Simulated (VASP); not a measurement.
The system is Mg4Se.

```
Mg Se
1.0
     4.73416    0.00000    0.00000
    -2.36708    4.09990    0.00000
     0.00000    0.00000    5.53837
Mg Se
4 1
Direct
  0.66667 0.33333 0.87384
  0.84463 0.15537 0.39762
  0.84463 0.68925 0.39762
  0.31075 0.15537 0.39762
  0.33333 0.66667 0.34451
```

The cell was generated, and may not be a known phase.

| Quantity | Value |
| --- | --- |
| Program | VASP 6.6.1 |
| Task | relaxation of cell and atoms |
| Functional | PBE |
| Potentials or basis | VASP PAW PBE potentials, release 64 (Mg, Se) |
| Cutoff | 600 eV |
| k mesh | 4 × 4 × 3 |
| Occupations | gaussian, width 0.2 eV |
| Spin | no spin polarisation |

At the start: pressure 31.3 GPa; volume 21.50 Å³/atom.

**Question.** Where does the relaxation end?

**Answer.** Over 10 steps the energy falls by 1145.3 meV/atom and the volume is 30.90 Å³/atom (+43.7 %); space group P3m1 (No. 156, to 0.1 Å) before and after.

The path:
```
step  energy change (eV)  largest force (eV/Å)  pressure (GPa)  volume (Å³)
   1              0.0000                4.1666           31.32       107.50
   2             -5.1101                1.0650           -2.49       182.80
   3             -5.5320                0.9506            1.37       153.43
   4             -5.5379                1.0264            0.23       159.11
   5             -5.5421                1.0104            0.51       157.59
   6             -5.6602                0.4635           -0.41       160.58
   7             -5.6871                0.2357           -0.97       162.93
   8             -5.7138                0.1539           -0.41       158.41
   9             -5.7195                0.1006            0.03       155.36
  10             -5.7266                0.0381            0.03       154.48
```

Final structure:
```yaml
crystal:
  lattice:
    - [5.77517, 0.00000, 0.00000]
    - [-2.88759, 5.00145, 0.00000]
    - [0.00000, 0.00000, 5.34834]
  atoms:
    - { symbol: Mg, position: [0.66667, 0.33333, 0.89296] }
    - { symbol: Mg, position: [0.83513, 0.16487, 0.39271] }
    - { symbol: Mg, position: [0.83513, 0.67026, 0.39271] }
    - { symbol: Mg, position: [0.32974, 0.16487, 0.39271] }
    - { symbol: Se, position: [0.33333, 0.66667, 0.34013] }
```

Caveat: the k points lie up to 0.39 Å⁻¹ apart in the final cell; the volume moved by over 15 % at a fixed basis, so the end points are rough; the relaxation stopped at a loose force limit of 0.08 eV/Å, so its end isn't a converged minimum.

Timing: the PBE cell relaxation behind this (5 atoms in its input) took 5.2 min of wall time on one MPI rank of Intel Xeon 8481C. Launch command: `mpirun -np 1 vasp_std > vasp.out`. The host was shared with other jobs, which can slow a run.
